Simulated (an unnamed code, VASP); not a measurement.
**WS2 in VASP and in the unnamed code**

INCAR

```
SYSTEM = WS2
ALGO     = Normal         ! electronic algorithm
DIPOL    = 0.5 0.5 0.616
EDIFF    = 1E-6           ! SCF threshold, eV
ENCUT    = 400            ! plane-wave cutoff, eV
GGA      = PS             ! functional
GGA_COMPAT= .FALSE.      
IDIPOL   = 3            
ISIF     = 2              ! what is computed and relaxed
ISMEAR   = 0              ! smearing method
LASPH    = .TRUE.         ! aspherical terms in the spheres
LCHARG   = .TRUE.         ! write CHGCAR
LDIPOL   = .TRUE.       
LELF     = .TRUE.         ! ELF
LREAL    = .FALSE.        ! projectors in reciprocal space
LVACPOTAV= .TRUE.       
LVHAR    = .TRUE.       
LWAVE    = .FALSE.        ! write WAVECAR
NBANDS   = 20             ! bands
NELM     = 120            ! most SCF steps
NELMDL   = -8           
PREC     = Accurate       ! precision mode
SIGMA    = 0.04           ! smearing width, eV
```

Contents of KPOINTS:

```
k-points
0
G
  12 12 1
  0 0 0
```

POSCAR

```
WS2
1.0
    3.1458461128      0.0000000000      0.0000000000
   -1.5729230564      2.7243826501      0.0000000000
    0.0000000000      0.0000000000     25.4349690331
S W
2 1
Direct
    0.6666666667      0.3333333333      0.5521266370
    0.6666666667      0.3333333333      0.6786480716
    0.3333333333      0.6666666667      0.6173397643
```

Input for the unnamed code:

```yaml
crystal:
  lattice:
    - [3.1458461128, 0.0, 0.0]
    - [-1.5729230564, 2.7243826501, 0.0]
    - [0.0, 0.0, 25.4349690331]
  atoms:
    - { symbol: S, position: [0.6666666667, 0.3333333333, 0.552126637] }
    - { symbol: W, position: [0.3333333333, 0.6666666667, 0.6173397643] }
    - { symbol: S, position: [0.6666666667, 0.3333333333, 0.6786480716] }
basis:
  ecutwfc: 420
kpoints:
  mp_grid: { grid: [12, 12, 1] }
hamiltonian:
  xc: pbesol
  pseudopotentials: { kind: paw, paw: { folder: soft_1 } }
scf:
  occupations: { method: gaussian, width: 0.04 }
  n_extra_bands: 7
  max_iter: 160
output:
  forces: true
  eigenvalues: true
  write_density: true
  write_potential: true
  elf: true
  volumetric_format: npy
efield:
  axis: 3
  dipole_correction: true
```

Alike in both runs: task single point; functional PBEsol; k mesh 12 × 12 × 1; occupations gaussian, width 0.04 eV; no spin polarisation.

|  | VASP | unnamed code |
| --- | --- | --- |
| version | VASP 6.6.1 | unnamed code |
| potentials or method | VASP PAW PBE potentials, release 64 (S, W_sv), cutoff 400 eV | scalar-relativistic, plane waves, PAW |
| valence electrons in the cell | 26 | 26 |

```tsv
	VASP	unnamed code	unnamed code less VASP
gap on the k mesh at the Fermi level (eV)	1.84	1.84	-0.001
least direct gap on the mesh (eV)	2.05	2.04	-0.003
rms of the force components (eV/Å)	0.711	0.715	+0.0039
```

VASP's potentials were made for PBE, not for PBEsol, and the unnamed code warns of the same on its side. With one functional, cell and mesh, what is left measures potentials, basis and numerics. The unnamed code's warnings: xc potential rough in thin density.

Neither program's run includes spin-orbit coupling.

Run times:

|  | VASP | unnamed code |
| --- | --- | --- |
| wall time | not given | 2.1 s |
| run on | 1 core | 4 threads |
| processor | Intel Xeon 6975P-C | Intel Xeon 6975P-C (Granite Rapids) |
| launch command | `mpirun -np 1 vasp_std > vasp.out` | `dft run input.yaml --threads 4 --pin off --max-ram 10240MiB --backend cpu --events-out ev --progress --plain --runs-dir out` |

Each run was timed once on a shared host, so it is rough. A time includes anything else that the run computed. The unnamed code was a development build. These times show the scale of the cost.
